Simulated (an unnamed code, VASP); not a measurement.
# One calculation of CaPb3S4, two programs

```
CELL_PARAMETERS angstrom
5.92277 0.00000 0.00000
0.00000 5.92277 0.00000
0.00000 0.00000 5.92277
ATOMIC_POSITIONS crystal
Pb 0.50000 0.00000 0.00000
Pb 0.00000 0.50000 0.00000
Pb 0.00000 0.00000 0.50000
S 0.00000 0.50000 0.50000
S 0.50000 0.00000 0.50000
S 0.50000 0.50000 0.00000
S 0.00000 0.00000 0.00000
Ca 0.50000 0.50000 0.50000
```

Alike in both runs: task single point; functional PBE; k mesh 4 × 4 × 4; no spin polarisation.

```csv
,VASP,unnamed code
version,VASP 6.6.1,unnamed code
potentials or method,"VASP PAW PBE potentials, release 64 (Pb_d, S, Ca_sv)","plane waves, PAW"
plane-wave cutoff (eV),520,420
occupations,"gaussian, width 0.01 eV",fixed
valence electrons in the cell,76,76
```

The unnamed code gave:

```
gap on the k mesh at the Fermi level (eV) : 0.42
pressure (GPa)                            : 0.8
```

Task: Which values does VASP return?

Result: gap on the k mesh at the Fermi level (eV): 0.43; pressure (GPa): 0.8.

Neither program's run includes spin-orbit coupling.

Time and hardware:

|  | VASP | unnamed code |
| --- | --- | --- |
| wall time | not given | 3.6 s |
| run on | 1 core | 2 threads |
| processor | Intel Xeon 6975P-C (Granite Rapids) | Arm Neoverse V2 |
| launch command | `mpirun -np 1 vasp_std > vasp.out` | `dft run input.yaml --threads 2 --pin off --max-ram 3686MiB --backend cpu --events-out ev --progress --plain --runs-dir out` |

Each run was timed once on a host shared with other jobs, which can slow it. A run may also have computed things that aren't shown. The unnamed code was a development build.
